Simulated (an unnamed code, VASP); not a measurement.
## Al3Ru2: VASP beside the unnamed code

```
CELL_PARAMETERS angstrom
3.07336 0.00000 0.00000
0.00000 3.07336 0.00000
0.42755 0.00000 14.25166
ATOMIC_POSITIONS crystal
Al 0.00000 0.00000 0.00000
Al 0.49895 0.50000 0.30615
Al 0.00105 0.00000 0.19385
Al 0.50000 0.50000 0.50000
Al 0.99895 0.00000 0.80615
Al 0.50105 0.50000 0.69385
Ru 0.50610 0.50000 0.10554
Ru 0.99390 0.00000 0.39446
Ru 0.00610 0.00000 0.60554
Ru 0.49390 0.50000 0.89446
```

Change from the starting cell: shear of c along a, cell held, atoms relaxed: +3.0 %.

Alike in both runs: functional PBEsol; k mesh 12 × 12 × 4; occupations gaussian, width 0.1 eV; no spin polarisation.

The unnamed code relaxed the structure, and its values are those at the end. VASP's run is a single point on that final structure, the one shown.

|  | VASP | unnamed code |
| --- | --- | --- |
| version | VASP 6.6.1 | unnamed code |
| potentials or method | VASP PAW PBE potentials, release 64 (Al, Ru_pv), cutoff 520 eV | scalar-relativistic, plane waves, PAW |
| valence electrons in the cell | 74 | 82 |

VASP gave:

```
gap on the k mesh at the Fermi level (eV) : none
pressure (GPa)                            : 0.2
rms of the force components (eV/Å)        : 0.004
```

Which values does the unnamed code return?

gap on the k mesh at the Fermi level (eV): none; pressure (GPa): 0.1; rms of the force components (eV/Å): 0.002.

VASP's potentials were made for PBE, not for PBEsol. A gap of «none» marks a metal or a gap that the smearing closes. VASP's potentials hold 74 valence electrons a cell and the unnamed code's 82, so a difference there can come from the potentials and not from the codes. The unnamed code's warnings: stress scf threshold loose.

Run times:

- unnamed code: 176 s of wall time on 1 thread of an Intel Xeon Platinum 8259CL (Skylake/Cascade Lake), started by `dft run input.yaml --threads 1 --pin off --max-ram 2560MiB --backend cpu --events-out ev --progress --plain --runs-dir out`.

Each run was timed once on a host shared with other jobs, which can slow it. The unnamed code's time covers its whole relaxation, of 3 steps. The unnamed code was a development build.
